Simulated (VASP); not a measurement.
# MgH20Cl2O10: single point with PBEsol

MgH20Cl2O10:

```
CELL_PARAMETERS angstrom
7.41099 0.00000 0.00000
0.00000 7.41099 0.00000
0.00000 0.00000 7.41099
ATOMIC_POSITIONS crystal
O 0.56312 0.23141 0.16119
O 0.08076 0.84573 0.11841
O 0.26318 0.50470 0.55543
O 0.32133 0.50530 0.16049
O 0.52988 0.83688 0.13440
O 0.78585 0.07686 0.92020
O 0.22017 0.29312 0.83461
O 0.50993 0.54152 0.82924
O 0.72366 0.66040 0.34696
O 0.28415 0.98929 0.38324
H 0.63538 0.22550 0.03796
H 0.52631 0.10466 0.14237
H 0.12372 0.93005 0.23091
H 0.98038 0.91777 0.07425
H 0.27112 0.61464 0.62477
H 0.21182 0.40281 0.63807
H 0.27802 0.54653 0.28114
H 0.40300 0.38559 0.15207
H 0.58977 0.84130 0.01424
H 0.59555 0.74817 0.21762
H 0.74168 0.05119 0.80292
H 0.90328 0.13762 0.90907
H 0.11360 0.34605 0.89626
H 0.22835 0.15522 0.86094
H 0.47351 0.50587 0.71219
H 0.64429 0.54144 0.82413
H 0.70993 0.54225 0.39271
H 0.84944 0.65518 0.31752
H 0.33507 0.86970 0.35657
H 0.31407 0.04404 0.49590
Mg 0.26048 0.68272 0.97326
Cl 0.29058 0.89394 0.77435
Cl 0.96473 0.58454 0.85142
```

- Program: VASP 6.6.1
- Task: single point
- Functional: PBEsol
- Potentials or basis: VASP PAW PBE potentials, release 64 (O, H, Mg, Cl)
- Cutoff: 520 eV
- k mesh: 1 × 1 × 1
- Occupations: fermi-dirac, width 0.05 eV
- Spin: no spin polarisation
- Dipole correction: no
- Further INCAR settings: LREAL = Auto; ALGO = Normal; EDIFF = 1e-06; NBANDS = 70

The pressure is 0.0 GPa. The largest force is 3.734 eV/Å and the band gap on the k mesh is 3.81 eV.

Forces in eV/Å, atoms in the order of the input:
```
O    0.746  0.026 -2.674
O    0.821  1.832  3.149
O   -0.042 -1.641 -0.553
O    0.042 -0.464  0.136
O   -0.465  0.102 -0.970
O    0.769  0.464  1.537
O   -0.315 -2.122  0.403
O    1.484  0.475  1.613
O   -0.013  0.687  0.220
O   -1.048 -0.398 -2.388
H   -0.674  0.732  1.997
H   -0.565 -0.436  1.128
H   -0.154 -1.438 -1.606
H   -0.454 -0.385 -0.674
H   -0.533  0.759  0.401
H    0.683  1.314 -0.485
H    0.621 -1.357 -0.074
H   -0.547  1.166  0.617
H   -0.183 -0.298  0.972
H    0.234  0.428 -0.697
H   -0.211 -0.306 -1.482
H   -0.378 -0.030 -0.415
H    0.098  0.099 -0.167
H    0.026  1.678 -0.517
H   -0.810 -0.694 -1.811
H   -0.480  0.278  0.381
H   -0.892 -1.667  0.679
H    1.125  0.669 -0.615
H    0.510  0.815  0.846
H    0.345 -0.395  1.073
Mg   0.161 -1.025  1.108
Cl   0.526  1.370 -1.248
Cl  -0.427 -0.238  0.117
```

Stress tensor (GPa, compression positive):
```
-0.99  1.17  0.37
 1.17 -0.65 -1.52
 0.37 -1.52  1.70
```

Levels at points of the mesh, in eV from the valence-band top:
```tsv
k point	band 45	band 46	band 47	band 48	band 49	band 50	band 51	band 52
(0.00, 0.00, 0.00)	-0.60	-0.53	-0.08	0.00	3.81	5.92	6.43	6.58
```

It took 60 s on 1 thread of Intel Xeon 8481C, on a shared host, peak memory 0.41 GiB.

Caveat: the k points lie up to 0.85 Å⁻¹ apart; the atoms stand as in a frame of molecular dynamics; the PAW data sets were made with another functional, which shifts forces and pressure a little.
